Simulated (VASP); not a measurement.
# Ti6N in VASP: single point with PBE+U

Aim: the single point of Ti6N with PBE+U.

Everything below comes from runs of VASP 6.6.1. Logs are shortened: lines on timing, memory, paths and dates and some standing lists are left out, and cuts for length are marked.

## Step 1: The cell of the first run

The cell holds a slab with vacuum, 7 atoms: a = 4.604 Å, b = 4.604 Å, c = 19.997 Å, α = 90.00°, β = 90.00°, γ = 120.00°.

## Step 2: Single point, PBE+U

File INCAR:

```
PREC     = Accurate       # precision mode
ENCUT    = 520            # plane-wave cutoff, eV
EDIFF    = 1E-6           # SCF threshold, eV
ISMEAR   = 0              # smearing method
SIGMA    = 0.1            # smearing width, eV
LREAL    = F              # projectors in reciprocal space
LASPH    = T              # aspherical terms in the spheres
NELM     = 200            # most SCF steps
ALGO     = Normal         # electronic algorithm
ISIF     = 2              # what is computed and relaxed
LWAVE    = F              # write WAVECAR
LCHARG   = F              # write CHGCAR
LMAXMIX  = 4              # l up to which the mixer works
LDAU     = T              # DFT+U
LDAUTYPE = 2            
LDAUL    = 2 -1           # shell
LDAUU    = 3 0            # U, eV
LDAUJ    = 0 0          
LDAUPRINT= 1            
LDIPOL   = T            
IDIPOL   = 3            
DIPOL    = 0.5 0.5 0.333
GGA      = PE             # functional
NBANDS   = 48             # bands
GGA_COMPAT= F            
NELMDL   = -8
```

File KPOINTS:

```
Automatic mesh
0
Gamma
  6 6 1
```

File POSCAR:

```
Ti6N
1.0
    4.6037402187      0.0000000000      0.0000000000
   -2.3018701094      3.9869559818      0.0000000000
    0.0000000000      0.0000000000     19.9968206855
Ti N
6 1
Direct
    0.6666666667      0.3333333333      0.2000317982
    0.3333333333      0.6666666667      0.2470259955
    0.0000000000      0.0000000000      0.2940201928
    0.6666666667      0.3333333333      0.3353091040
    0.3333333333      0.6666666667      0.3717707029
    0.0000000000      0.0000000000      0.4249085802
    0.3333333333      0.6666666667      0.4590711520
```

Potentials or basis: VASP PAW PBE potentials, release 64 (Ti_sv, N).

Started as:

```sh
$ cat potpaw_PBE.64/Ti_sv/POTCAR potpaw_PBE.64/N/POTCAR > POTCAR
$ mpirun -np 1 vasp_std > vasp.out
```

OUTCAR:

```text
PREC = Accurate
   ENCUT = 520
   EDIFF = 1E-6
   ISMEAR = 0
   LREAL = F
   LASPH = T
   NELM = 200
   ISIF = 2
   GGA = PE
   NELMDL = -8

 ion  position               nearest neighbor table
   1  0.667  0.333  0.200-   4 2.71   2 2.82   2 2.82   2 2.82
   2  0.333  0.667  0.247-   5 2.49   1 2.82   1 2.82   3 2.82   3 2.82   3 2.82   1 2.82
   3  0.000  0.000  0.294-   6 2.62   4 2.78   4 2.78   4 2.78   2 2.82   2 2.82   2 2.82
   4  0.667  0.333  0.335-   1 2.71   5 2.76   5 2.76   5 2.76   3 2.78   3 2.78   3 2.78
   5  0.333  0.667  0.372-   7 1.75   2 2.49   4 2.76   4 2.76   4 2.76   6 2.86   6 2.86   6 2.86

   6  0.000  0.000  0.425-   3 2.62   5 2.86   5 2.86   5 2.86
   7  0.333  0.667  0.459-   5 1.75

  LATTYP: Found a hexagonal cell.
 ALAT       =     4.6037402187
 C/A-ratio  =     4.3436031869

  Lattice vectors:

 A1 = (   4.6037402187,   0.0000000000,   0.0000000000)
 A2 = (  -2.3018701094,   3.9869559818,   0.0000000000)
 A3 = (   0.0000000000,   0.0000000000,  19.9968206855)

Analysis of symmetry for initial positions (statically):
=====================================================================
 Subroutine PRICEL returns:
 Original cell was already a primitive cell.

 Routine SETGRP: Setting up the symmetry group for a
 hexagonal supercell.

 Subroutine GETGRP returns: Found  6 space group operations
 (whereof  6 operations were pure point group operations)
 out of a pool of 24 trial point group operations.

The static configuration has the point symmetry C_3v.

Analysis of symmetry for dynamics (positions and initial velocities):
=====================================================================
 Subroutine PRICEL returns:
 Original cell was already a primitive cell.

 Routine SETGRP: Setting up the symmetry group for a
 hexagonal supercell.

 Subroutine GETGRP returns: Found  6 space group operations
 (whereof  6 operations were pure point group operations)
 out of a pool of 24 trial point group operations.

The dynamic configuration has the point symmetry C_3v.

 Subroutine INISYM returns: Found  6 space group operations
 (whereof  6 operations are pure point group operations),
 and found     1 'primitive' translations

----------------------------------------------------------------------------------------

                                     Primitive cell

  volume of cell :     367.0398

  direct lattice vectors                    reciprocal lattice vectors
     4.603740219  0.000000000  0.000000000     0.217214689  0.125408959  0.000000000
    -2.301870109  3.986955982  0.000000000     0.000000000  0.250817918  0.000000000
     0.000000000  0.000000000 19.996820686     0.000000000  0.000000000  0.050007950

  length of vectors
     4.603740219  4.603740219 19.996820686     0.250817918  0.250817918  0.050007950

  position of ions in fractional coordinates (direct lattice)
     0.666666667  0.333333333  0.200031798
     0.333333333  0.666666667  0.247025996
     0.000000000  0.000000000  0.294020193
     0.666666667  0.333333333  0.335309104
     0.333333333  0.666666667  0.371770703
     0.000000000  0.000000000  0.424908580
     0.333333333  0.666666667  0.459071152

  ion indices of the primitive-cell ions
   primitive index   ion index
                 1           1
                 2           2
                 3           3
                 4           4
                 5           5
                 6           6
                 7           7

[... 42 lines left out ...]
   NGXF,Y,Z  is equivalent  to a cutoff of  26.00, 26.00, 24.94 a.u.
 SYSTEM =  unknown system
   PREC   = accura    normal or accurate (medium, high low for compatibility)
   ISTART =      0    job   : 0-new  1-cont  2-samecut
   ICHARG =      2    charge: 1-file 2-atom 10-const
   ISPIN  =      1    spin polarized calculation?
   LNONCOLLINEAR =      F non collinear calculations
   LSORBIT =      F    spin-orbit coupling
   LASPH  =      T    aspherical Exc in radial PAW
   ENCUT  =  520.0 eV  38.22 Ry    6.18 a.u.   8.56  8.56 37.18*2*pi/ulx,y,z
   NELM   =    200;   NELMIN=  2; NELMDL= -8     # of ELM steps
   EDIFF  = 0.1E-05   stopping-criterion for ELM
   LREAL  =      F    real-space projection
   EDIFFG = 0.1E-04   stopping-criterion for IOM
   NSW    =      0    number of steps for IOM
   IBRION =     -1    ionic relax: 0-MD 1-quasi-New 2-CG
   NFREE  =      0    steps in history (QN), initial steepest desc. (CG)
   ISIF   =      2    stress and relaxation
   ISYM   =      2    0-nonsym 1-usesym 2-fastsym
   POTIM  = 0.5000    time-step for ionic-motion
   TEBEG  =    0.0;   TEEND  =   0.0 temperature during run
   PSTRESS=    0.0 pullay stress
   NELECT =      77.0000    total number of electrons
   NUPDOWN=      -1.0000    fix difference up-down
   EMIN   =  10.00;   EMAX   =-10.00  energy-range for DOS
   EFERMI =   0.00;   METHOD = LEGACY
   ISMEAR =     0;   SIGMA  =   0.10  broadening in eV -4-tet -1-fermi 0-gaus
   EFERMI_NEDOS =   21; number of points for ismear=-14 and -15
   IALGO  =     38    algorithm
   IMIX   =      4    mixing-type and parameters
     AMIX     =   0.40;   BMIX     =  1.00
     AMIX_MAG =   1.60;   BMIX_MAG =  1.00
  volume/ion in A,a.u.               =      52.43       353.84
  Fermi-wavevector in a.u.,A,eV,Ry     =   0.972749  1.838229 12.874378  0.946240
  Thomas-Fermi vector in A             =   2.103072
   LORBIT       =      0    0 simple, 1 ext, 2 COOP (PROOUT), +10 PAW based schemes
 LDA+U is selected, type is set to LDAUTYPE =  2
   angular momentum for each species LDAUL =     2   -1
   U (eV)           for each species LDAUU =   3.0  0.0
   J (eV)           for each species LDAUJ =   0.0  0.0
   GGA     = PE    functional components
   LHFCALC =     F    Hartree Fock is set to
   AEXX    =    0.0000 exact exchange contribution
   IVDW    =     0    specifies the selected vdW correction
   LEPSILON=     F    determine dielectric tensor
   LRPA    =     F    only Hartree local field effects (RPA)
 non-spin polarized calculation
 Gauss-broadening in eV      SIGMA  =   0.10
  energy-cutoff  :      520.00
  volume of cell :      367.04
 maximum number of plane-waves:      9981
 NGX is ok and might be reduce to    36
   NGX = 17   NGY = 17   NGZ = 75

 dipolmoment           0.000000      0.000000     -0.010308 electrons x Angstroem

atom =   1  type =  1  l = 2

 onsite density matrix

spin component  1
[... 182 lines left out ...]
  o =  0.1488  v =  0.0000 -0.0000 -1.0000  0.0000 -0.0000  0.0000  0.0000  0.0000  0.0000  0.0000      0.0000  0.0000  0.0000  0.0000  0.0000  0.0000  0.0000  0.0000  0.0000  0.0000
  o =  0.1488  v =  0.0000  0.0000  0.0000  0.0000  0.0000  0.0000 -0.0000 -1.0000  0.0000 -0.0000      0.0000  0.0000  0.0000  0.0000  0.0000  0.0000  0.0000  0.0000  0.0000  0.0000
  o =  0.1493  v = -0.5565 -0.1931 -0.0000 -0.1349 -0.7968  0.0000  0.0000  0.0000  0.0000  0.0000      0.0000  0.0000  0.0000  0.0000  0.0000  0.0000  0.0000  0.0000  0.0000  0.0000
  o =  0.1493  v =  0.0000  0.0000  0.0000  0.0000  0.0000 -0.5565 -0.1931 -0.0000 -0.1349 -0.7968      0.0000  0.0000  0.0000  0.0000  0.0000  0.0000  0.0000  0.0000  0.0000  0.0000
  o =  0.1493  v =  0.0000  0.0000  0.0000  0.0000  0.0000 -0.7968  0.1349 -0.0000 -0.1931  0.5565      0.0000  0.0000  0.0000  0.0000  0.0000  0.0000  0.0000  0.0000  0.0000  0.0000
  o =  0.1493  v = -0.7968  0.1349 -0.0000 -0.1931  0.5565  0.0000  0.0000  0.0000  0.0000  0.0000      0.0000  0.0000  0.0000  0.0000  0.0000  0.0000  0.0000  0.0000  0.0000  0.0000
  o =  0.2114  v =  0.0000  0.0000  0.0000  0.0000  0.0000  0.1349 -0.7967  0.0000 -0.5565  0.1931      0.0000  0.0000  0.0000  0.0000  0.0000  0.0000  0.0000  0.0000  0.0000  0.0000
  o =  0.2114  v =  0.1349 -0.7967  0.0000 -0.5565  0.1931  0.0000  0.0000  0.0000  0.0000  0.0000      0.0000  0.0000  0.0000  0.0000  0.0000  0.0000  0.0000  0.0000  0.0000  0.0000
  o =  0.2114  v = -0.1931 -0.5565 -0.0000  0.7967  0.1349  0.0000  0.0000  0.0000  0.0000  0.0000      0.0000  0.0000  0.0000  0.0000  0.0000  0.0000  0.0000  0.0000  0.0000  0.0000
  o =  0.2114  v =  0.0000  0.0000  0.0000  0.0000  0.0000 -0.1931 -0.5565 -0.0000  0.7967  0.1349      0.0000  0.0000  0.0000  0.0000  0.0000  0.0000  0.0000  0.0000  0.0000  0.0000

 number of electron      76.9999982 magnetization

 dipolmoment           0.000000      0.000000      0.111449 electrons x Angstroem

 Free energy of the ion-electron system (eV)
  ---------------------------------------------------
  ext. energy  EPLUGINS =         0.00000000
  ---------------------------------------------------
  free energy    TOTEN  =       -37.11640477 eV

  energy without entropy =      -37.05442888  energy(sigma->0) =      -37.08541683

 E-fermi :  -0.0755     XC(G=0):  -4.4845

 val. band max:       -0.0812520594   @ k =   0.5000  -0.0000   0.0000
 cond. band min:      -0.0619654975   @ k =   0.1667  -0.0000   0.0000
 fundamental gap:      0.0192865619
 Fermi energy:        -0.0755416011

 k-point     1 :       0.0000    0.0000    0.0000
  band No.  band energies     occupation
      1     -58.5515      2.00000
      2     -58.1083      2.00000
      3     -57.5938      2.00000
      4     -57.5028      2.00000
      5     -57.3985      2.00000
      6     -56.8033      2.00000
[... 346 lines left out ...]
     47       1.1070      0.00000
     48       1.3524      0.00000

------------------------ aborting loop because EDIFF is reached ----------------------------------------

 vacuum level on the upper side and lower side of the slab       (xc-potential included)         0.466        -0.544

  FORCE on cell =-STRESS in cart. coord.  units (eV):
  Direction    XX          YY          ZZ          XY          YZ          ZX
  --------------------------------------------------------------------------------------
  -------------------------------------------------------------------------------------
  Total       -0.6700661     -0.6700661      5.8609122      0.0000000      0.0000000      0.0000000
  in kB       -2.9249270     -2.9249270     25.5836551      0.0000000      0.0000000      0.0000000
  external PRESSURE =       6.5779337 kB  Pullay stress =       0.0000000 kB

 VOLUME and BASIS-vectors are now :
 -----------------------------------------------------------------------------
  energy-cutoff  :      520.00
  volume of cell :      367.04
      direct lattice vectors                 reciprocal lattice vectors
     4.603740219  0.000000000  0.000000000     0.217214689  0.125408959  0.000000000
    -2.301870109  3.986955982  0.000000000     0.000000000  0.250817918  0.000000000
     0.000000000  0.000000000 19.996820686     0.000000000  0.000000000  0.050007950

 POSITION                                       TOTAL-FORCE (eV/Angst)
 -----------------------------------------------------------------------------------
      2.30187      1.32899      4.00000        -0.000000      0.000000     -0.245502
     -0.00000      2.65797      4.93973         0.000000     -0.000000     -0.219523
      0.00000      0.00000      5.87947        -0.000000      0.000000     -0.893753
      2.30187      1.32899      6.70512        -0.000000      0.000000     -0.541640
     -0.00000      2.65797      7.43423         0.000000      0.000000     -0.291666
      0.00000      0.00000      8.49682        -0.000000      0.000000      1.593336
     -0.00000      2.65797      9.17996        -0.000000      0.000000      0.598748
 -----------------------------------------------------------------------------------
    total drift:                                0.000000      0.000000     -0.000169

  FREE ENERGIE OF THE ION-ELECTRON SYSTEM (eV)
  ---------------------------------------------------
  free  energy   TOTEN  =       -37.1164047735 eV

  energy  without entropy=      -37.0544288838  energy(sigma->0) =      -37.08541683

 vacuum level on the upper side and lower side of the slab         4.376         3.276
```

It took 13 min on 1 thread of Oxide Virtual Turin-like, shared host; peak memory 0.43 GiB.

Results:

```yaml
Free_energy: -37.1164 eV
Largest_force: 1.593 eV/Å
Band_gap_on_the_k_mesh: zero (an odd number of electrons rules out a gap without spin polarisation)
```

Forces in eV/Å, atoms in the order of the input:
```
Ti   0.000  0.000 -0.246
Ti   0.000  0.000 -0.220
Ti   0.000  0.000 -0.894
Ti   0.000  0.000 -0.542
Ti   0.000  0.000 -0.292
Ti   0.000  0.000  1.593
N    0.000  0.000  0.599
```

Levels at points of the mesh, in eV from the Fermi level:
```
           k point  band 36  band 37  band 38  band 39  band 40  band 41  band 42  band 43
(0.00, 0.00, 0.00)    -0.64    -0.64    -0.54    -0.07    -0.07     0.39     0.55     0.57
(0.50, 0.00, 0.00)    -0.60    -0.44    -0.38    -0.01     0.03     0.36     0.47     0.56
```

Eigenvalues of the final occupation matrices:
```csv
site,spin,trace,eigenvalues
site 1 d,1,0.90,0.13 0.15 0.15 0.24 0.24
site 1 d,2,0.90,0.13 0.15 0.15 0.24 0.24
site 2 d,1,0.94,0.12 0.17 0.17 0.24 0.24
site 2 d,2,0.94,0.12 0.17 0.17 0.24 0.24
site 3 d,1,0.90,0.17 0.17 0.17 0.20 0.20
site 3 d,2,0.90,0.17 0.17 0.17 0.20 0.20
site 4 d,1,0.90,0.15 0.18 0.18 0.20 0.20
site 4 d,2,0.90,0.15 0.18 0.18 0.20 0.20
site 5 d,1,1.06,0.14 0.14 0.19 0.19 0.40
site 5 d,2,1.06,0.14 0.14 0.19 0.19 0.40
site 6 d,1,0.87,0.15 0.15 0.15 0.21 0.21
site 6 d,2,0.87,0.15 0.15 0.15 0.21 0.21
```

Caveat: U without spin polarisation on a metal has little footing.
